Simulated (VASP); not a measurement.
# Si11N16 (a cell with a defect) in VASP: a series of runs

The runs below take Si11N16 (a cell with a defect) through single point, with PBE.

All numbers are computed with VASP 6.6.1; they aren't measurements. Logs are shortened: lines on timing, memory, paths and dates and some standing lists are left out, and cuts for length are marked.

## (1) The cell of the first run

The cell holds a defect, 27 atoms: a = 7.664 Å, b = 7.664 Å, c = 5.853 Å, α = 90.00°, β = 90.00°, γ = 120.00°.

## (2) Single point, PBE

Input file INCAR:

```
  PREC = Accurate
  ENCUT = 520
  EDIFF = 1E-6
  ISMEAR = -1
  SIGMA = 0.01
  LREAL = F
  LASPH = T
  NELM = 120
  ALGO = Normal
  ISIF = 2
  LWAVE = F
  LCHARG = F
  GGA = PE
  NELECT = 128.0
  NBANDS = 81
  GGA_COMPAT = F
```

Input file KPOINTS:

```
Automatic mesh
0
Gamma
  1 1 1
```

Input file POSCAR:

```
Si11N16
1.0
    7.6639217100      0.0000000000      0.0000000000
   -3.8319608600      6.6371509000      0.0000000000
    0.0000000000      0.0000000000      5.8525451500
Si N
11 16
Direct
    0.2285654200      0.8247465057      0.3735013453
    0.3940958915      0.2281433614     -0.3733835144
    0.8251981000      0.5935470461      0.1259845436
    0.1813487041      0.3919409324      0.3787158295
    0.5906355451      0.7713843363      0.3749554162
    0.7807165953      0.1864333429      0.1239264785
    0.2282612665      0.8255621259      0.8821947228
    0.8171785230      0.5914458151      0.6256621774
    0.1857301496      0.4013291692      0.8714032159
    0.5886371654      0.7675777387      0.8754340184
    0.7677972340      0.1815601469      0.6255067557
    0.3314821354      0.6605969037      0.3805060935
    0.7042774257      0.3487291395      0.1248496568
    0.9621619141      0.6788520505      0.3828665305
    0.2811637958      0.9350248400      0.1277383190
    0.6750428977      0.7135149614      0.1263524606
    0.3065667057      0.2724388968      0.3902699532
    0.0454774885      0.3192591448      0.1228293682
    0.7086210458      0.0357110675      0.3763046370
    0.3312854532      0.6661195715      0.8726251973
    0.6595080526      0.3320240114      0.6219955435
    0.9612606442      0.6805557254      0.8693716323
    0.3053147916      0.9611633518      0.6291900185
    0.6712354679      0.7105209471      0.6239354395
    0.3458086841      0.3207602942      0.8569506499
    0.0251716755      0.3452860524      0.6270536759
    0.7085670327      0.0338105272      0.8735573354
```

Potentials or basis: VASP PAW PBE potentials, release 64 (Si, N).

Launch:

```bash
> cat potpaw_PBE.64/Si/POTCAR potpaw_PBE.64/N/POTCAR > POTCAR
> mpirun -np 1 vasp_gam > vasp.out
```

OUTCAR:

```text
PREC = Accurate
   ENCUT = 520
   EDIFF = 1E-6
   ISMEAR = -1
   LREAL = F
   LASPH = T
   NELM = 120
   ISIF = 2
   GGA = PE
   NELECT = 128.0

 ion  position               nearest neighbor table
   1  0.229  0.825  0.374-  15 1.61  23 1.75  14 1.77  12 1.79   7 2.88   7 2.98   5 3.00   3 3.05
                             2 3.07   8 3.11
   2  0.394  0.228  0.627-  17 1.65  25 1.65  21 1.78  23 1.80   4 2.90   9 2.91   8 3.04  11 3.06
                             1 3.07   7 3.07
   3  0.825  0.594  0.126-  13 1.62  22 1.76  14 1.76  16 1.80   8 2.92   8 2.93   6 2.96   7 3.04
                             1 3.05  10 3.10   5 3.11
   4  0.181  0.392  0.379-  17 1.63  18 1.75  12 1.79  26 1.80   9 2.88   2 2.90   9 2.97   5 3.03
                             6 3.05  11 3.10
   5  0.591  0.771  0.375-  12 1.73  24 1.74  16 1.74  19 1.76  10 2.92  10 2.93   1 3.00   4 3.03
                             8 3.08  11 3.10   3 3.11   6 3.12
   6  0.781  0.186  0.124-  13 1.62  18 1.76  27 1.78  19 1.78  11 2.92  11 2.94   3 2.96   4 3.05
                             9 3.07   5 3.12  10 3.14
   7  0.228  0.826  0.882-  15 1.61  23 1.73  20 1.76  22 1.78   1 2.88   1 2.98  10 3.01   3 3.04
                             2 3.07   9 3.10   8 3.12
   8  0.817  0.591  0.626-  14 1.72  22 1.72  21 1.74  24 1.76   3 2.92   3 2.93  11 2.97   2 3.04
                            10 3.06   5 3.08   1 3.11   7 3.12
   9  0.186  0.401  0.871-  25 1.63  18 1.74  20 1.76  26 1.79   4 2.88   2 2.91  10 2.96   4 2.97
                             6 3.07   7 3.10  11 3.13
  10  0.589  0.768  0.875-  20 1.72  24 1.74  16 1.74  27 1.77   5 2.92   5 2.93   9 2.96   7 3.01
                             8 3.06   3 3.10  11 3.12   6 3.14
  11  0.768  0.182  0.626-  21 1.73  26 1.73  19 1.75  27 1.76   6 2.92   6 2.94   8 2.97   2 3.06
                             5 3.10   4 3.10  10 3.12   9 3.13
  12  0.331  0.661  0.381-   5 1.73   4 1.79   1 1.79
  13  0.704  0.349  0.125-   6 1.62   3 1.62
  14  0.962  0.679  0.383-   8 1.72   3 1.76   1 1.77
  15  0.281  0.935  0.128-   7 1.61   1 1.61
  16  0.675  0.714  0.126-   5 1.74  10 1.74   3 1.80
  17  0.307  0.272  0.390-   4 1.63   2 1.65
  18  0.045  0.319  0.123-   9 1.74   4 1.75   6 1.76
  19  0.709  0.036  0.376-  11 1.75   5 1.76   6 1.78
  20  0.331  0.666  0.873-  10 1.72   7 1.76   9 1.76
  21  0.660  0.332  0.622-  11 1.73   8 1.74   2 1.78
  22  0.961  0.681  0.869-   8 1.72   3 1.76   7 1.78
  23  0.305  0.961  0.629-   7 1.73   1 1.75   2 1.80
  24  0.671  0.711  0.624-   5 1.74  10 1.74   8 1.76
  25  0.346  0.321  0.857-   9 1.63   2 1.65
  26  0.025  0.345  0.627-  11 1.73   9 1.79   4 1.80
  27  0.709  0.034  0.874-  11 1.76  10 1.77   6 1.78

  LATTYP: Found a hexagonal cell.
 ALAT       =     7.6639217100
 C/A-ratio  =     0.7636488695

  Lattice vectors:

 A1 = (   7.6639217100,   0.0000000000,   0.0000000000)
 A2 = (  -3.8319608600,   6.6371509000,   0.0000000000)
 A3 = (   0.0000000000,   0.0000000000,   5.8525451500)

Analysis of symmetry for initial positions (statically):
=====================================================================
 Subroutine PRICEL returns:
 Original cell was already a primitive cell.

 Routine SETGRP: Setting up the symmetry group for a
 hexagonal supercell.

 Subroutine GETGRP returns: Found  1 space group operations
 (whereof  1 operations were pure point group operations)
 out of a pool of 24 trial point group operations.

The static configuration has the point symmetry C_1 .

Analysis of symmetry for dynamics (positions and initial velocities):
=====================================================================
 Subroutine PRICEL returns:
 Original cell was already a primitive cell.

 Routine SETGRP: Setting up the symmetry group for a
 hexagonal supercell.

 Subroutine GETGRP returns: Found  1 space group operations
 (whereof  1 operations were pure point group operations)
 out of a pool of 24 trial point group operations.

The dynamic configuration has the point symmetry C_1 .

 Subroutine INISYM returns: Found  1 space group operations
 (whereof  1 operations are pure point group operations),
 and found     1 'primitive' translations

----------------------------------------------------------------------------------------

                                     Primitive cell

  volume of cell :     297.6991

  direct lattice vectors                    reciprocal lattice vectors
     7.663921710  0.000000000  0.000000000     0.130481500  0.075333529  0.000000000
    -3.831960860  6.637150900  0.000000000     0.000000000  0.150667058  0.000000000
     0.000000000  0.000000000  5.852545150     0.000000000  0.000000000  0.170865833

  length of vectors
     7.663921710  7.663921718  5.852545150     0.150667058  0.150667058  0.170865833

  position of ions in fractional coordinates (direct lattice)
     0.228565420  0.824746506  0.373501345
     0.394095892  0.228143361  0.626616486
     0.825198100  0.593547046  0.125984544
     0.181348704  0.391940932  0.378715830
     0.590635545  0.771384336  0.374955416
     0.780716595  0.186433343  0.123926479
[... 19 lines left out ...]
     0.025171675  0.345286052  0.627053676
     0.708567033  0.033810527  0.873557335

  ion indices of the primitive-cell ions
   primitive index   ion index
                 1           1
                 2           2
                 3           3
                 4           4
                 5           5
                 6           6
[... 19 lines left out ...]
                26          26
                27          27

----------------------------------------------------------------------------------------

 KPOINTS: Automatic mesh

Automatic generation of k-mesh.
 Grid dimensions read from file:
 generate k-points for:    1    1    1

 Generating k-lattice:

  Cartesian coordinates                     Fractional coordinates (reciprocal lattice)
     0.130481500  0.075333529  0.000000000     1.000000000 -0.000000000  0.000000000
     0.000000000  0.150667058  0.000000000     0.000000000  1.000000000  0.000000000
     0.000000000  0.000000000  0.170865833     0.000000000  0.000000000  1.000000000

  Length of vectors
     0.150667058  0.150667058  0.170865833

  Shift w.r.t. Gamma in fractional coordinates (k-lattice)
     0.000000000  0.000000000  0.000000000

 Subroutine IBZKPT returns following result:
 ===========================================

 Found      1 irreducible k-points:

 Following reciprocal coordinates:
            Coordinates               Weight
  0.000000  0.000000  0.000000      1.000000
   k-points           NKPTS =      1   k-points in BZ     NKDIM =      1   number of bands    NBANDS=     81
   number of dos      NEDOS =    301   number of ions     NIONS =     27
   total plane-waves  NPLWV = 172800
   dimension x,y,z NGX =    60 NGY =   60 NGZ =   48
   dimension x,y,z NGXF=   120 NGYF=  120 NGZF=   96
   ions per type =              11  16
   NGX,Y,Z   is equivalent  to a cutoff of  13.02, 13.02, 13.63 a.u.
   NGXF,Y,Z  is equivalent  to a cutoff of  26.03, 26.03, 27.27 a.u.
 SYSTEM =  unknown system
   PREC   = accura    normal or accurate (medium, high low for compatibility)
   ISTART =      0    job   : 0-new  1-cont  2-samecut
   ICHARG =      2    charge: 1-file 2-atom 10-const
   ISPIN  =      1    spin polarized calculation?
   LNONCOLLINEAR =      F non collinear calculations
   LSORBIT =      F    spin-orbit coupling
   LASPH  =      T    aspherical Exc in radial PAW
   ENCUT  =  520.0 eV  38.22 Ry    6.18 a.u.  14.25 14.25 10.88*2*pi/ulx,y,z
   NELM   =    120;   NELMIN=  2; NELMDL= -5     # of ELM steps
   EDIFF  = 0.1E-05   stopping-criterion for ELM
   LREAL  =      F    real-space projection
   EDIFFG = 0.1E-04   stopping-criterion for IOM
   NSW    =      0    number of steps for IOM
   IBRION =     -1    ionic relax: 0-MD 1-quasi-New 2-CG
   NFREE  =      0    steps in history (QN), initial steepest desc. (CG)
   ISIF   =      2    stress and relaxation
   ISYM   =      2    0-nonsym 1-usesym 2-fastsym
   POTIM  = 0.5000    time-step for ionic-motion
   TEBEG  =    0.0;   TEEND  =   0.0 temperature during run
   PSTRESS=    0.0 pullay stress
   NELECT =     128.0000    total number of electrons
   NUPDOWN=      -1.0000    fix difference up-down
   EMIN   =  10.00;   EMAX   =-10.00  energy-range for DOS
   EFERMI =   0.00;   METHOD = LEGACY
   ISMEAR =    -1;   SIGMA  =   0.01  broadening in eV -4-tet -1-fermi 0-gaus
   EFERMI_NEDOS =   21; number of points for ismear=-14 and -15
   IALGO  =     38    algorithm
   IMIX   =      4    mixing-type and parameters
     AMIX     =   0.40;   BMIX     =  1.00
     AMIX_MAG =   1.60;   BMIX_MAG =  1.00
  volume/ion in A,a.u.               =      11.03        74.41
  Fermi-wavevector in a.u.,A,eV,Ry     =   1.235622  2.334987 20.772856  1.526762
  Thomas-Fermi vector in A             =   2.370264
   LORBIT       =      0    0 simple, 1 ext, 2 COOP (PROOUT), +10 PAW based schemes
   GGA     = PE    functional components
   LHFCALC =     F    Hartree Fock is set to
   AEXX    =    0.0000 exact exchange contribution
   IVDW    =     0    specifies the selected vdW correction
   LEPSILON=     F    determine dielectric tensor
   LRPA    =     F    only Hartree local field effects (RPA)
 non-spin polarized calculation
  energy-cutoff  :      520.00
  volume of cell :      297.70
 maximum number of plane-waves:      3992
 NGX is ok and might be reduce to    60
   NGX = 29   NGY = 29   NGZ = 21

 number of electron     128.0000003 magnetization

 Free energy of the ion-electron system (eV)
  ---------------------------------------------------
  ext. energy  EPLUGINS =         0.00000000
  ---------------------------------------------------
  free energy    TOTEN  =      -184.19293463 eV

  energy without entropy =     -184.19293463  energy(sigma->0) =     -184.19293463

 E-fermi :   7.1720     XC(G=0): -10.6296

 val. band max:        6.9186604722   @ k =   0.0000   0.0000   0.0000
 cond. band min:       9.6282638583   @ k =   0.0000   0.0000   0.0000
 fundamental gap:      2.7096033861
 Fermi energy:         7.1720277512

 k-point     1 :       0.0000    0.0000    0.0000
  band No.  band energies     occupation
      1     -12.4311      2.00000
      2     -11.1044      2.00000
      3     -10.8360      2.00000
      4     -10.3882      2.00000
      5     -10.0396      2.00000
      6     -10.0241      2.00000
[... 68 lines left out ...]
     75      12.5338      0.00000
     76      12.7177      0.00000
 [bands above 76 left out]

------------------------ aborting loop because EDIFF is reached ----------------------------------------

  FORCE on cell =-STRESS in cart. coord.  units (eV):
  Direction    XX          YY          ZZ          XY          YZ          ZX
  --------------------------------------------------------------------------------------
  -------------------------------------------------------------------------------------
  Total       44.4075325     37.0579561     67.4109708     -2.5269543     -0.7241527     -0.4231565
  in kB      238.9954874    199.4410358    362.7969607    -13.5997349     -3.8972943     -2.2773724
  external PRESSURE =     267.0778279 kB  Pullay stress =       0.0000000 kB

 VOLUME and BASIS-vectors are now :
 -----------------------------------------------------------------------------
  energy-cutoff  :      520.00
  volume of cell :      297.70
      direct lattice vectors                 reciprocal lattice vectors
     7.663921710  0.000000000  0.000000000     0.130481500  0.075333529  0.000000000
    -3.831960860  6.637150900  0.000000000     0.000000000  0.150667058  0.000000000
     0.000000000  0.000000000  5.852545150     0.000000000  0.000000000  0.170865833

 POSITION                                       TOTAL-FORCE (eV/Angst)
 -----------------------------------------------------------------------------------
     -1.40869      5.47397      2.18593        -0.008294     -0.003032      0.017008
      2.14608      1.51422      3.66730         0.034447     -0.010351     -0.001605
      4.04980      3.93946      0.73733        -0.012497      0.030306     -0.000491
     -0.11206      2.60137      2.21645        -0.028881      0.015686     -0.011668
      1.57067      5.11979      2.19444         0.015498      0.000364      0.003672
      5.26895      1.23739      0.72529         0.010050     -0.026773     -0.000859
[... 19 lines left out ...]
     -1.13021      2.29172      3.66986         0.011988      0.003575      0.001561
      5.30084      0.22441      5.11253         0.000585      0.003492      0.004054
 -----------------------------------------------------------------------------------
    total drift:                               -0.000044     -0.000072      0.000311

  FREE ENERGIE OF THE ION-ELECTRON SYSTEM (eV)
  ---------------------------------------------------
  free  energy   TOTEN  =      -184.1929346277 eV

  energy  without entropy=     -184.1929346277  energy(sigma->0) =     -184.19293463
```

It took 43 s on 1 thread of Intel Xeon 8481C, shared host; peak memory 0.39 GiB.

Results:

```
Free energy   : -184.1929 eV
Largest force : 0.036 eV/Å
```

Forces on the atoms (eV/Å):
```
Si  -0.008 -0.003  0.017
Si   0.034 -0.010 -0.002
Si  -0.012  0.030  0.000
Si  -0.029  0.016 -0.012
Si   0.015  0.000  0.004
Si   0.010 -0.027 -0.001
Si  -0.006 -0.005 -0.016
Si  -0.011  0.006  0.000
Si  -0.030  0.013  0.012
Si   0.014  0.003 -0.003
Si  -0.004 -0.007 -0.001
N   -0.015 -0.006  0.003
N    0.001 -0.004  0.002
N    0.009  0.004  0.000
N    0.005  0.000 -0.004
N    0.005  0.000 -0.002
N    0.018 -0.008  0.015
N   -0.002  0.008 -0.003
N    0.000  0.004 -0.003
N   -0.018 -0.005 -0.004
N   -0.016 -0.013  0.001
N    0.010  0.005  0.000
N   -0.002  0.000  0.002
N    0.001 -0.001  0.002
N    0.019 -0.006 -0.012
N    0.012  0.004  0.002
N    0.001  0.003  0.004
```

Levels at points of the mesh, in eV from the Fermi level:
```
           k point  band 60  band 61  band 62  band 63  band 64  band 65  band 66  band 67  band 68  band 69
(0.00, 0.00, 0.00)    -1.44    -1.18    -1.01    -1.00    -0.25     2.46     2.91     2.93     2.99     3.22
```

Caveat: the k points lie up to 1.07 Å⁻¹ apart, too coarse for converged energies, forces and pressures; the cell carries a net charge on a neutralising background, which shifts energy and pressure; the cell is charged against a uniform background, so pressure and absolute levels hang on convention.

## (3) Single point, PBE

Input file INCAR:

```
PREC = Accurate ; ENCUT = 520
EDIFF = 1E-6 ; ISMEAR = -1
SIGMA = 0.01 ; LREAL = F
LASPH = T ; NELM = 120
ALGO = Normal ; ISIF = 2
LWAVE = F ; LCHARG = F
GGA = PE ; NELECT = 128.0
NBANDS = 81 ; GGA_COMPAT = F
```

KPOINTS is that of step 2.

Input file POSCAR:

```
Si11N16
1.0
    7.6639217100      0.0000000000      0.0000000000
   -3.8319608600      6.6371509000      0.0000000000
    0.0000000000      0.0000000000      5.8525451500
Si N
11 16
Direct
    0.2345544640      0.8383916659      0.3838974228
    0.4216757982      0.2367496270      0.0671782942
    0.8259382799      0.5952775610      0.1239204451
    0.1716371520      0.4059351732      0.3699749330
    0.5303218092      0.6439125860      0.3707720222
    0.7698783859      0.1739252305      0.1320897114
    0.2300798794      0.8267457050      0.8714133542
    0.8220259386      0.5870188969      0.6306862921
    0.1813817883      0.3995376992      0.8735891598
    0.5950176895      0.7735971469      0.8742430633
    0.7690556240      0.1833643710      0.6199984634
    0.3204037745      0.6687099731      0.3748652840
    0.6726612779      0.3361507119      0.1093119290
    0.9631402335      0.6727311262      0.3731644855
    0.3009549653      0.9715640185      0.1243604246
    0.6774233726      0.7085567393      0.1215240518
    0.3804950546      0.3805003138      0.3310817688
    0.0295418521      0.3336118213      0.1224161423
    0.7126116139      0.0545732658      0.3766744115
    0.3347509933      0.6658884311      0.8840316251
    0.6874185359      0.3437229369      0.6456286800
    0.9680226967      0.6788655355      0.8810014904
    0.2841084044      0.9464440533      0.6306252930
    0.6689847202      0.7011847508      0.6269251934
    0.3135222147      0.2868248784      0.8635429323
    0.0401608139      0.3288802730      0.6227507702
    0.7042457037      0.0337143156      0.8767611131
```

Potentials or basis: VASP PAW PBE potentials, release 64 (Si, N).

Launch:

```bash
> cat potpaw_PBE.64/Si/POTCAR potpaw_PBE.64/N/POTCAR > POTCAR
> mpirun -np 1 vasp_gam > vasp.out
```

It took 59 s on 1 thread of Intel Xeon 8481C, shared host; peak memory 0.39 GiB.

Results (log left out):

- Free energy: -183.2046 eV
- Largest force: 3.405 eV/Å

Forces in eV/Å, atoms in the order of the input:
```
Si   0.012 -0.230  0.028
Si  -1.373  0.264  3.104
Si   0.119  0.121 -0.061
Si  -0.041 -0.137 -0.184
Si   0.142  0.030 -0.158
Si   0.009 -0.092 -0.125
Si   0.039  0.175 -0.139
Si   0.125  0.021 -0.057
Si  -0.027  0.012 -0.130
Si   0.048  0.042 -0.111
Si  -0.105  0.039 -0.065
N    0.122 -0.171 -0.116
N    0.044  0.082  0.154
N    0.078  0.183 -0.132
N    0.041  0.267  0.098
N    0.045 -0.055 -0.112
N    0.109 -0.219 -0.805
N   -0.077  0.029 -0.128
N    0.093 -0.096 -0.014
N   -0.010  0.048  0.039
N    0.297  0.199 -0.258
N    0.075  0.138 -0.001
N   -0.070 -0.193 -0.248
N   -0.052 -0.172 -0.111
N   -0.017 -0.210 -0.230
N    0.199 -0.079 -0.162
N    0.175  0.002 -0.075
```

Levels at points of the mesh, in eV from the Fermi level:
| k point | band 61 | band 62 | band 63 | band 64 | band 65 | band 66 | band 67 | band 68 |
| --- | --- | --- | --- | --- | --- | --- | --- | --- |
| (0.00, 0.00, 0.00) | -0.91 | -0.79 | -0.64 | -0.29 | 2.77 | 3.27 | 3.38 | 3.58 |

Caveat: the k points lie up to 1.07 Å⁻¹ apart, too coarse for converged energies, forces and pressures; the cell carries a net charge on a neutralising background, which shifts energy and pressure; the cell is charged against a uniform background, so pressure and absolute levels hang on convention.

(Part 1 of 4 ends here.)
